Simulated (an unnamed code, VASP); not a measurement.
Two plane-wave programs on LiNbO3

The input INCAR:

```
ALGO = Normal ; EDIFF = 1E-6
ENCUT = 520 ; GGA = PE
ISIF = 2 ; ISMEAR = 0
LASPH = True ; LCHARG = False
LREAL = False ; LWAVE = False
NBANDS = 45 ; NELM = 60
PREC = Accurate ; SIGMA = 0.05
```

KPOINTS

```
k-points
0
Gamma
  6 6 6
```

POSCAR

```
LiNbO3
1.0
    2.6500316382      1.5299964797      4.6951493877
   -2.6500316382      1.5299964797      4.6951493877
    0.0000000000     -3.0599929593      4.6951493877
Li Nb O
2 2 6
Direct
    0.2815913687      0.2815913687      0.2815913687
    0.7815913687      0.7815913687      0.7815913687
    0.0004900497      0.0004900497      0.0004900497
    0.5004900497      0.5004900497      0.5004900497
    0.1104619503      0.3580262714      0.7211003599
    0.7211003599      0.1104619503      0.3580262714
    0.3580262714      0.7211003599      0.1104619503
    0.2211003599      0.8580262714      0.6104619503
    0.8580262714      0.6104619503      0.2211003599
    0.6104619503      0.2211003599      0.8580262714
```

Input for the unnamed code:

```yaml
crystal:
  lattice:
    - [2.6500316382, 1.5299964797, 4.6951493877]
    - [-2.6500316382, 1.5299964797, 4.6951493877]
    - [0.0, -3.0599929593, 4.6951493877]
  atoms:
    - { symbol: Li, position: [0.2815913687, 0.2815913687, 0.2815913687] }
    - { symbol: Li, position: [0.7815913687, 0.7815913687, 0.7815913687] }
    - { symbol: Nb, position: [0.0004900497, 0.0004900497, 0.0004900497] }
    - { symbol: Nb, position: [0.5004900497, 0.5004900497, 0.5004900497] }
    - { symbol: O, position: [0.1104619503, 0.3580262714, 0.7211003599] }
    - { symbol: O, position: [0.7211003599, 0.1104619503, 0.3580262714] }
    - { symbol: O, position: [0.3580262714, 0.7211003599, 0.1104619503] }
    - { symbol: O, position: [0.2211003599, 0.8580262714, 0.6104619503] }
    - { symbol: O, position: [0.8580262714, 0.6104619503, 0.2211003599] }
    - { symbol: O, position: [0.6104619503, 0.2211003599, 0.8580262714] }
basis:
  ecutwfc: 520.0
kpoints:
  mp_grid: { grid: [6, 6, 6] }
hamiltonian:
  xc: pbe
  pseudopotentials: { kind: paw, paw: { folder: soft_1 } }
scf:
  occupations: { method: gaussian, width: 0.05 }
output:
  forces: true
  stress: true
  eigenvalues: true
```

Alike in both runs: task single point; functional PBE; k mesh 6 × 6 × 6; occupations gaussian, width 0.05 eV; no spin polarisation.

|  | VASP | unnamed code |
| --- | --- | --- |
| version | VASP 6.6.1 | unnamed code |
| potentials or method | VASP PAW PBE potentials, release 64 (Li_sv, Nb_sv, O) | scalar-relativistic, plane waves, PAW |
| plane-wave cutoff (eV) | 520 | 520 |
| valence electrons in the cell | 68 | 68 |

```csv
,VASP,unnamed code,unnamed code less VASP
gap on the k mesh at the Fermi level (eV),3.33,3.34,+0.014
least direct gap on the mesh (eV),3.37,3.38,+0.012
rms of the force components (eV/Å),0.301,0.304,+0.0025
```

Atom by atom the forces differ by 0.008 eV/Å (rms over components). The functional is the same, so the differences come from potentials, cutoffs and numerics.

Noted on VASP's run: the cutoff is under 1.25 times that of the potentials, so the pressure is a little rough.

Time and hardware:

|  | unnamed code | VASP |
| --- | --- | --- |
| wall time | 5.5 s | not given |
| run on | 4 threads | 1 core |
| processor | Arm Neoverse V1 | Intel Xeon 8259CL |
| launch command | `dft run input.yaml --threads 4 --pin off --max-ram 8192MiB --backend cpu --events-out ev --progress --plain --runs-dir out` | `mpirun -np 1 vasp_std > vasp.out` |

Each time is that of a single run on a host shared with other jobs, which can slow it. A run may also have computed things that aren't shown. The unnamed code was a development build. These times show the scale of the cost.
